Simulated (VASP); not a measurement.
Ge2Mo3:

```
Ge Mo
1.0
     3.68327    0.00000    0.00000
     0.00000    3.68327    0.00000
     0.00000    0.00000   13.30248
Ge Mo
4 6
Cartesian
  0.0000 0.0000 10.6685
  1.8416 1.8416 10.6685
  1.8416 1.8416 2.6340
  0.0000 0.0000 2.6340
  0.0000 0.0000 0.0000
  1.8416 1.8416 0.0000
  0.0000 0.0000 6.6512
  1.8416 1.8416 6.6512
  1.8416 0.0000 8.7739
  0.0000 1.8416 4.5286
```

The cell was generated, and may not be a known phase.

| Item | Value |
| --- | --- |
| Program | VASP 6.6.1 |
| Task | relaxation of cell and atoms |
| Functional | PBE |
| Potentials or basis | VASP PAW PBE potentials, release 64 (Ge_d, Mo_sv) |
| Cutoff | 600 eV |
| k mesh | 6 × 6 × 2 |
| Occupations | gaussian, width 0.1 eV |
| Spin | no spin polarisation |

At the start: pressure 0.2 GPa; volume 18.05 Å³/atom.

Question: How do energy, volume and symmetry change on relaxing?

Answer: Over 7 steps the energy falls by 2.3 meV/atom and the volume is 18.14 Å³/atom (+0.5 %); space group P4/nmm (No. 129, to 0.1 Å) before and after.

The path:
| step | energy change (eV) | largest force (eV/Å) | pressure (GPa) | volume (Å³) |
| --- | --- | --- | --- | --- |
| 1 | 0.0000 | 0.3508 | 0.20 | 180.47 |
| 2 | -0.0097 | 0.2076 | -0.18 | 181.06 |
| 3 | -0.0137 | 0.1239 | -0.67 | 181.89 |
| 4 | -0.0176 | 0.1379 | 0.02 | 181.21 |
| 5 | -0.0177 | 0.1400 | 0.13 | 181.11 |
| 6 | -0.0202 | 0.1057 | 0.09 | 181.19 |
| 7 | -0.0226 | 0.0379 | -0.01 | 181.35 |

Final structure:
```
Ge Mo
1.0
     3.70294    0.00000    0.00000
     0.00000    3.70294    0.00000
     0.00000    0.00000   13.22610
Ge Mo
4 6
Direct
  0.00000 0.00000 0.80076
  0.50000 0.50000 0.80076
  0.50000 0.50000 0.19924
  0.00000 0.00000 0.19924
  0.00000 0.00000 0.00000
  0.50000 0.50000 0.00000
  0.00000 0.00000 0.50000
  0.50000 0.50000 0.50000
  0.50000 0.00000 0.65560
  0.00000 0.50000 0.34440
```

Time and hardware: the PBE cell relaxation behind this (10 atoms in its input) needed 49 min of wall time on one MPI rank of Intel Xeon Platinum 8259CL (Skylake/Cascade Lake). The command was `mpirun -np 1 vasp_std > vasp.out`. The host was shared with other jobs.
